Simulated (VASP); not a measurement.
A run of VASP 6.6.1 is set up as follows.

INCAR

```
SYSTEM = As3Ir
PREC = Accurate
ENCUT = 520
EDIFF = 1E-6
ISMEAR = 0
SIGMA = 0.1
LREAL = Auto
LASPH = .TRUE.
NELM = 100
ALGO = Fast
ISIF = 2
LWAVE = .FALSE.
LCHARG = .TRUE.
GGA = PE
LELF = .TRUE.
LVHAR = .TRUE.
NBANDS = 62
```

The input KPOINTS:

```
Automatic mesh
0
G
  6 6 6
  0 0 0
```

Contents of POSCAR:

```
As3Ir
1.0
   -4.2917059343      4.2917059343      4.2917059343
    4.2917059343     -4.2917059343      4.2917059343
    4.2917059343      4.2917059343     -4.2917059343
As Ir
12 4
Direct
    0.4936970735      0.1457940801      0.3479029934
    0.7978910867      0.1457940801      0.6520970066
    0.5063029265      0.8542059199      0.6520970066
    0.2021089133      0.8542059199      0.3479029934
    0.3479029934      0.4936970735      0.1457940801
    0.6520970066      0.7978910868      0.1457940801
    0.6520970066      0.5063029265      0.8542059199
    0.3479029934      0.2021089133      0.8542059199
    0.1457940801      0.3479029934      0.4936970735
    0.1457940801      0.6520970066      0.7978910867
    0.8542059199      0.6520970066      0.5063029265
    0.8542059199      0.3479029934      0.2021089133
    0.5000000000      0.5000000000      0.5000000000
    0.0000000000      0.0000000000      0.5000000000
    0.5000000000      0.0000000000      0.0000000000
    0.0000000000      0.5000000000      0.0000000000
```

Potentials or basis: VASP PAW PBE potentials, release 64 (As, Ir).

The run is started by

```bash
$ cat potpaw_PBE.64/As/POTCAR potpaw_PBE.64/Ir/POTCAR > POTCAR
$ mpirun -np 1 vasp_std > vasp.out
```

(1) Predict the pressure.

(2) Estimate the largest force.

Results:

(1) 0.3 GPa.

(2) 0.019 eV/Å.

Timing: the PBE single point behind this (16 atoms in its input) needed 10 min (wall time) on one MPI rank of Intel Xeon Platinum 8488C (Sapphire Rapids). The host was shared with other jobs.
